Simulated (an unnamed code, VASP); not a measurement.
**Mg: VASP beside the unnamed code**

The input INCAR:

```
  PREC = Accurate
  ENCUT = 600
  EDIFF = 1E-6
  ISMEAR = 1
  SIGMA = 0.2
  LREAL = F
  LASPH = T
  NELM = 120
  ALGO = Normal
  ISIF = 2
  LWAVE = F
  LCHARG = F
  GGA = PE
  IVDW = 12
  NBANDS = 9
  GGA_COMPAT = F
```

Contents of KPOINTS:

```
Automatic mesh
0
Gamma
  8 8 8
```

Contents of POSCAR:

```
Mg
1.0
    3.5455289900      0.0000000000      0.0000000000
    0.0000000000      3.5455289900      0.0000000000
    0.0000000000      0.0000000000      3.5455289900
Mg
2
Direct
    0.0000000000      0.0000000000      0.0000000000
    0.5000000000      0.5000000000      0.5000000000
```

The input input.yaml:

```yaml
crystal:
  lattice:
    - [3.54552899, 0.0, 0.0]
    - [0.0, 3.54552899, 0.0]
    - [0.0, 0.0, 3.54552899]
  atoms:
    - { symbol: Mg, position: [0.0, 0.0, 0.0] }
    - { symbol: Mg, position: [0.5, 0.5, 0.5] }
hamiltonian:
  xc: pbe
  pseudopotentials: { kind: paw }
  dispersion: d3bj
kpoints:
  mp_grid: { grid: [8, 8, 8] }
  band_path:
    path:
      - [[0.0, 0.0, 0.0], [0.0, 0.5, 0.0], [0.5, 0.5, 0.0], [0.0, 0.0, 0.0], [0.5, 0.5, 0.5], [0.0, 0.5, 0.0]]
      - [[0.5, 0.5, 0.0], [0.5, 0.5, 0.5]]
    npoints: 14
scf:
  occupations: { method: methfessel_paxton, width: 0.2 }
  n_extra_bands: 6
output:
  forces: true
  stress: true
  eigenvalues: true
  fatbands: true
```

Alike in both runs: functional PBE; dispersion D3(BJ); k mesh 8 × 8 × 8; occupations methfessel-paxton of order 1, width 0.2 eV; no spin polarisation.

```csv
,VASP,unnamed code
version,VASP 6.6.1,unnamed code
potentials or method,"VASP PAW PBE potentials, release 64 (Mg)",unnamed-code PAW
plane-wave cutoff (eV),600,420
valence electrons in the cell,4,20
task,single point,band structure
```

|  | VASP | unnamed code | unnamed code less VASP |
| --- | --- | --- | --- |
| gap on the k mesh at the Fermi level (eV) | none | none | - |
| pressure (GPa) | -1.1 | -1.0 | +0.12 |

A gap of «none» marks a metal or a gap that the smearing closes. VASP's potentials hold 4 valence electrons a cell and the unnamed code's 20, so a difference there can come from the potentials and not from the codes.

Run times:

- unnamed code: 2.8 s of wall time on 1 thread of an Intel Xeon at 2.3 GHz, started by `dft run input.yaml --threads 1 --pin off --max-ram 3584MiB --backend cpu --events-out ev --progress --plain --runs-dir out`.

Each time is that of a single run on a shared host, so it is rough. A time includes anything else that the run computed. The unnamed code was a development build. These times show the scale of the cost.
